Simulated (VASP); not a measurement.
# AlN (P6_3mc) in VASP: notebook

The runs below take AlN through relaxation of cell and atoms, with PBEsol.

Everything below comes from runs of VASP 6.6.1. Logs are shortened: lines on timing, memory, paths and dates and some standing lists are left out, and cuts for length are marked.

## 1. The cell of the first run

It takes space group P6_3mc (No. 186, hexagonal). The conventional cell has a = 3.005 Å, b = 3.005 Å, c = 4.748 Å, α = 90.00°, β = 90.00°, γ = 120.00°. Al (site symmetry 3m) has 4 N at 1.82 to 1.83 Å within 2.4 Å. N (site symmetry 3m) has 4 Al at 1.82 to 1.83 Å within 2.4 Å.

## 2. Relaxation of cell and atoms, PBEsol, target pressure 40 GPa, at which the enthalpy is minimised

Input file INCAR:

```
SYSTEM = AlN
PREC     = Accurate       ! precision mode
ENCUT    = 600            ! plane-wave cutoff, eV
EDIFF    = 1E-7           ! SCF threshold, eV
ISMEAR   = 0              ! smearing method
SIGMA    = 0.02           ! smearing width, eV
LREAL    = .False.        ! projectors in reciprocal space
LASPH    = .True.         ! aspherical terms in the spheres
NELM     = 120            ! most SCF steps
ALGO     = Normal         ! electronic algorithm
ISIF     = 3              ! what is computed and relaxed
LWAVE    = .False.        ! write WAVECAR
LCHARG   = .False.        ! write CHGCAR
GGA      = PS             ! functional
IBRION   = 2              ! ionic algorithm
NSW      = 70             ! ionic steps
EDIFFG   = -0.004         ! ionic threshold
PSTRESS  = 400.0        
GGA_COMPAT= .False.      
NELMIN   = 4
```

Input file KPOINTS:

```
regular mesh
0
Gamma
  18 18 10
  0 0 0
```

Input file POSCAR:

```
AlN
1.0
    3.0048694058      0.0000000000      0.0000000000
   -1.5024347029      2.6022932405      0.0000000000
    0.0000000000      0.0000000000      4.7479677228
Al N
2 2
Direct
    0.3333333333      0.6666666667     -0.0029360786
    0.6666666667      0.3333333333      0.4970639214
    0.3333333333      0.6666666667      0.3829360786
    0.6666666667      0.3333333333      0.8829360786
```

Potentials or basis: VASP PAW PBE potentials, release 64 (Al, N).

Run with:

```bash
> cat potpaw_PBE.64/Al/POTCAR potpaw_PBE.64/N/POTCAR > POTCAR
> mpirun -np 1 vasp_std > vasp.out
```

OUTCAR:

```text
SYSTEM = AlN
   PREC = Accurate
   ENCUT = 600
   EDIFF = 1E-7
   ISMEAR = 0
   LREAL = .False.
   LASPH = .True.
   NELM = 120
   ISIF = 3
   GGA = PS
   IBRION = 2
   NSW = 70
   EDIFFG = -0.004
   PSTRESS = 400.0
   NELMIN = 4

 ion  position               nearest neighbor table
   1  0.333  0.667  0.997-   4 1.82   4 1.82   4 1.82   3 1.83   2 2.94   2 2.94   2 2.94   2 2.94
                             2 2.94   2 2.94
   2  0.667  0.333  0.497-   3 1.82   3 1.82   3 1.82   4 1.83   1 2.94   1 2.94   1 2.94   1 2.94
                             1 2.94   1 2.94
   3  0.333  0.667  0.383-   2 1.82   2 1.82   2 1.82   1 1.83
   4  0.667  0.333  0.883-   1 1.82   1 1.82   1 1.82   2 1.83

  LATTYP: Found a hexagonal cell.
 ALAT       =     3.0048694058
 C/A-ratio  =     1.5800912058

  Lattice vectors:

 A1 = (   3.0048694058,   0.0000000000,   0.0000000000)
 A2 = (  -1.5024347029,   2.6022932405,   0.0000000000)
 A3 = (   0.0000000000,   0.0000000000,   4.7479677228)

Analysis of symmetry for initial positions (statically):
=====================================================================
 Subroutine PRICEL returns:
 Original cell was already a primitive cell.

 Routine SETGRP: Setting up the symmetry group for a
 hexagonal supercell.

 Subroutine GETGRP returns: Found 12 space group operations
 (whereof  6 operations were pure point group operations)
 out of a pool of 24 trial point group operations.

The static configuration has the point symmetry C_3v.
 The point group associated with its full space group is C_6v.

Analysis of symmetry for dynamics (positions and initial velocities):
=====================================================================
 Subroutine PRICEL returns:
 Original cell was already a primitive cell.

 Routine SETGRP: Setting up the symmetry group for a
 hexagonal supercell.

 Subroutine GETGRP returns: Found 12 space group operations
 (whereof  6 operations were pure point group operations)
 out of a pool of 24 trial point group operations.

The dynamic configuration has the point symmetry C_3v.
 The point group associated with its full space group is C_6v.

 Subroutine INISYM returns: Found 12 space group operations
 (whereof  6 operations are pure point group operations),
 and found     1 'primitive' translations

----------------------------------------------------------------------------------------

                                     Primitive cell

  volume of cell :      37.1270

  direct lattice vectors                    reciprocal lattice vectors
     3.004869406  0.000000000  0.000000000     0.332793165  0.192138223  0.000000000
    -1.502434703  2.602293240  0.000000000     0.000000000  0.384276447  0.000000000
     0.000000000  0.000000000  4.747967723     0.000000000  0.000000000  0.210616428

  length of vectors
     3.004869406  3.004869406  4.747967723     0.384276447  0.384276447  0.210616428

  position of ions in fractional coordinates (direct lattice)
     0.333333333  0.666666667  0.997063921
     0.666666667  0.333333333  0.497063921
     0.333333333  0.666666667  0.382936079
     0.666666667  0.333333333  0.882936079

  ion indices of the primitive-cell ions
   primitive index   ion index
                 1           1
                 2           2
                 3           3
                 4           4

----------------------------------------------------------------------------------------

 KPOINTS: regular mesh

Automatic generation of k-mesh.
 Grid dimensions read from file:
 generate k-points for:   18   18   10

 Generating k-lattice:

  Cartesian coordinates                     Fractional coordinates (reciprocal lattice)
     0.018488509  0.010674346  0.000000000     0.055555556  0.000000000  0.000000000
     0.000000000  0.021348691  0.000000000     0.000000000  0.055555556  0.000000000
     0.000000000  0.000000000  0.021061643     0.000000000  0.000000000  0.100000000

  Length of vectors
     0.021348691  0.021348691  0.021061643

  Shift w.r.t. Gamma in fractional coordinates (k-lattice)
     0.000000000  0.000000000  0.000000000

 Subroutine IBZKPT returns following result:
 ===========================================

 Found    222 irreducible k-points:

 Following reciprocal coordinates:
            Coordinates               Weight
  0.000000  0.000000  0.000000      1.000000
  0.055556  0.000000  0.000000      6.000000
  0.111111  0.000000  0.000000      6.000000
  0.166667  0.000000  0.000000      6.000000
  0.222222  0.000000  0.000000      6.000000
  0.277778  0.000000  0.000000      6.000000
[... 16 lines left out ...]
  0.333333  0.111111  0.000000     12.000000
  0.388889  0.111111  0.000000     12.000000
 [... further k-points ...]
   k-points           NKPTS =    222   k-points in BZ     NKDIM =    222   number of bands    NBANDS=     12
   number of dos      NEDOS =    301   number of ions     NIONS =      4
   total plane-waves  NPLWV =  23040
   dimension x,y,z NGX =    24 NGY =   24 NGZ =   40
   dimension x,y,z NGXF=    48 NGYF=   48 NGZF=   80
   ions per type =               2   2
   NGX,Y,Z   is equivalent  to a cutoff of  13.28, 13.28, 14.01 a.u.
   NGXF,Y,Z  is equivalent  to a cutoff of  26.56, 26.56, 28.01 a.u.
 SYSTEM =  AlN
   PREC   = accura    normal or accurate (medium, high low for compatibility)
   ISTART =      0    job   : 0-new  1-cont  2-samecut
   ICHARG =      2    charge: 1-file 2-atom 10-const
   ISPIN  =      1    spin polarized calculation?
   LNONCOLLINEAR =      F non collinear calculations
   LSORBIT =      F    spin-orbit coupling
   LASPH  =      T    aspherical Exc in radial PAW
   ENCUT  =  600.0 eV  44.10 Ry    6.64 a.u.   6.00  6.00  9.48*2*pi/ulx,y,z
   NELM   =    120;   NELMIN=  4; NELMDL= -5     # of ELM steps
   EDIFF  = 0.1E-06   stopping-criterion for ELM
   LREAL  =      F    real-space projection
   EDIFFG = -.4E-02   stopping-criterion for IOM
   NSW    =     70    number of steps for IOM
   IBRION =      2    ionic relax: 0-MD 1-quasi-New 2-CG
   NFREE  =      1    steps in history (QN), initial steepest desc. (CG)
   ISIF   =      3    stress and relaxation
   ISYM   =      2    0-nonsym 1-usesym 2-fastsym
   POTIM  = 0.5000    time-step for ionic-motion
   TEBEG  =    0.0;   TEEND  =   0.0 temperature during run
   PSTRESS=  400.0 pullay stress
   NELECT =      16.0000    total number of electrons
   NUPDOWN=      -1.0000    fix difference up-down
   EMIN   =  10.00;   EMAX   =-10.00  energy-range for DOS
   EFERMI =   0.00;   METHOD = LEGACY
   ISMEAR =     0;   SIGMA  =   0.02  broadening in eV -4-tet -1-fermi 0-gaus
   EFERMI_NEDOS =   21; number of points for ismear=-14 and -15
   IALGO  =     38    algorithm
   IMIX   =      4    mixing-type and parameters
     AMIX     =   0.40;   BMIX     =  1.00
     AMIX_MAG =   1.60;   BMIX_MAG =  1.00
  volume/ion in A,a.u.               =       9.28        62.64
  Fermi-wavevector in a.u.,A,eV,Ry     =   1.236569  2.336776 20.804702  1.529102
  Thomas-Fermi vector in A             =   2.371172
   LORBIT       =      0    0 simple, 1 ext, 2 COOP (PROOUT), +10 PAW based schemes
   GGA     = PS    functional components
   LHFCALC =     F    Hartree Fock is set to
   AEXX    =    0.0000 exact exchange contribution
   IVDW    =     0    specifies the selected vdW correction
   LEPSILON=     F    determine dielectric tensor
   LRPA    =     F    only Hartree local field effects (RPA)
 conjugate gradient relaxation of ions
 non-spin polarized calculation
 Gauss-broadening in eV      SIGMA  =   0.02
  energy-cutoff  :      600.00
  volume of cell :       37.13
 maximum number of plane-waves:      1262
   NGX = 13   NGY = 13   NGZ = 19

--------------------------------------- Ionic step        1  -------------------------------------------

 number of electron      16.0000003 magnetization

 Free energy of the ion-electron system (eV)
  ---------------------------------------------------
  ext. energy  EPLUGINS =         0.00000000
  ---------------------------------------------------
  free energy    TOTEN  =       -30.90802757 eV

  energy without entropy =      -30.90802757  energy(sigma->0) =      -30.90802757

------------------------ aborting loop because EDIFF is reached ----------------------------------------

  FORCE on cell =-STRESS in cart. coord.  units (eV):
  Direction    XX          YY          ZZ          XY          YZ          ZX
  --------------------------------------------------------------------------------------
  -------------------------------------------------------------------------------------
  Total        6.9872186      6.9872186      6.9817041      0.0000000      0.0000000      0.0000000
  in kB      301.5263857    301.5263857    301.2884128      0.0000000      0.0000000      0.0000000
  external PRESSURE =     -98.5529386 kB  Pullay stress =     400.0000000 kB
[... 99 lines left out ...]
  FREE ENERGIE OF THE ION-ELECTRON SYSTEM (eV)
  ---------------------------------------------------
  free  energy   TOTEN  =       -30.6742715095 eV

  energy  without entropy=      -30.6742715095  energy(sigma->0) =      -30.67427151

  enthalpy is  TOTEN    =       -21.6732581416 eV   P V=        9.0010133679

[... ionic steps 4 to 8 ...]

--------------------------------------- Ionic step        9  -------------------------------------------

 number of electron      16.0000002 magnetization

------------------------ aborting loop because EDIFF is reached ----------------------------------------

  FORCE on cell =-STRESS in cart. coord.  units (eV):
  Direction    XX          YY          ZZ          XY          YZ          ZX
  --------------------------------------------------------------------------------------
  -------------------------------------------------------------------------------------
  Total        8.9772145      8.9772145      9.0151206      0.0000000      0.0000000     -0.0000000
  in kB      399.4094078    399.4094078    401.0959093      0.0000000      0.0000000     -0.0000000
  external PRESSURE =      -0.0284250 kB  Pullay stress =     400.0000000 kB
[... 65 lines left out ...]
  enthalpy is  TOTEN    =       -21.6739308184 eV   P V=        8.9904623730

--------------------------------------- Ionic step       11  -------------------------------------------

 number of electron      16.0000002 magnetization

 Free energy of the ion-electron system (eV)
  ---------------------------------------------------
  ext. energy  EPLUGINS =         0.00000000
  ---------------------------------------------------
  free energy    TOTEN  =       -30.66433119 eV

  energy without entropy =      -30.66433119  energy(sigma->0) =      -30.66433119

 E-fermi :   7.9005     XC(G=0): -11.7721

 val. band max:        7.7689357910   @ k =   0.0000   0.0000   0.0000
 cond. band min:      12.6501173047   @ k =   0.3333   0.3333   0.0000
 fundamental gap:      4.8811815137
 Fermi energy:         7.9005154819

 k-point     1 :       0.0000    0.0000    0.0000
  band No.  band energies     occupation
      1      -8.5373      2.00000
      2      -5.7501      2.00000
      3       0.8987      2.00000
      4       6.5132      2.00000
      5       6.5132      2.00000
      6       7.2608      2.00000
      7       7.2608      2.00000
      8       7.7689      2.00000
      9      13.0907      0.00000
     10      15.3236      0.00000
     11      19.4887      0.00000
     12      19.5155      0.00000
[... 331 lines left out ...]
 k-point    24 :       0.3889    0.1111    0.0000
  band No.  band energies     occupation
      1      -6.1876      2.00000
      2      -5.1730      2.00000
      3       1.7441      2.00000
      4       3.2720      2.00000
      5       3.7643      2.00000
      6       4.7372      2.00000
      7       5.7913      2.00000
      8       6.4060      2.00000
      9      13.6637      0.00000
     10      14.4734      0.00000
     11      17.1680      0.00000
     12      18.7269      0.00000

 [... further k-points ...]

------------------------ aborting loop because EDIFF is reached ----------------------------------------

  FORCE on cell =-STRESS in cart. coord.  units (eV):
  Direction    XX          YY          ZZ          XY          YZ          ZX
  --------------------------------------------------------------------------------------
  -------------------------------------------------------------------------------------
  Total        8.9959230      8.9959230      8.9922308      0.0000000      0.0000000      0.0000000
  in kB      400.2458626    400.2458626    400.0815864      0.0000000      0.0000000      0.0000000
  external PRESSURE =       0.1911039 kB  Pullay stress =     400.0000000 kB
[... 19 lines left out ...]
  FREE ENERGIE OF THE ION-ELECTRON SYSTEM (eV)
  ---------------------------------------------------
  free  energy   TOTEN  =       -30.6643311886 eV

  energy  without entropy=      -30.6643311886  energy(sigma->0) =      -30.66433119

  enthalpy is  TOTEN    =       -21.6739341482 eV   P V=        8.9903970405

 reached required accuracy - stopping structural energy minimisation
```

Run time: 7.2 min. Hardware: 1 thread of Oxide Virtual Turin-like, shared host; peak memory 0.22 GiB.

What came out:

* Free energy: -30.6643 eV
* Relaxed volume: 9.00 Å³/atom
* Relaxed cell: a = 2.981 Å, b = 2.981 Å, c = 4.679 Å, α = 90.00°, β = 90.00°, γ = 120.00°
* Space group after relaxing (to 0.1 Å): P6_3mc (No. 186)
* Energy change on relaxing (the run minimises the enthalpy): +60.9 meV/atom
* Ionic steps: 11
* Pressure after relaxing: 40.0 GPa
* Band gap on the k mesh: 4.88 eV (least direct gap 5.32 eV)

Step by step:
```csv
step,energy change (eV),largest force (eV/Å),pressure (GPa),volume (Å³)
1,0.0000,0.0013,30.14,37.13
2,0.8273,0.0751,60.55,34.14
3,0.2338,0.0253,39.84,36.05
4,0.2391,0.0258,40.03,36.03
5,0.2402,0.0325,40.03,36.03
6,0.2433,0.0492,40.02,36.01
7,0.2435,0.0177,40.01,36.01
8,0.2436,0.0017,40.00,36.01
9,0.2436,0.0028,40.00,36.01
10,0.2436,0.0016,40.00,36.01
11,0.2437,0.0013,40.02,36.01
```

Final structure:
```yaml
crystal:
  lattice:
    - [2.98120, 0.00000, 0.00000]
    - [-1.49060, 2.58179, 0.00000]
    - [0.00000, 0.00000, 4.67861]
  atoms:
    - { symbol: Al, position: [0.33333, 0.66667, 0.99597] }
    - { symbol: Al, position: [0.66667, 0.33333, 0.49597] }
    - { symbol: N, position: [0.33333, 0.66667, 0.38403] }
    - { symbol: N, position: [0.66667, 0.33333, 0.88403] }
```

Caveat: the cell is relaxed towards a set pressure, so the run minimises the enthalpy, not the energy; the PAW data sets were made with another functional, which shifts forces and pressure a little.

(Part 1 of 2 ends here.)
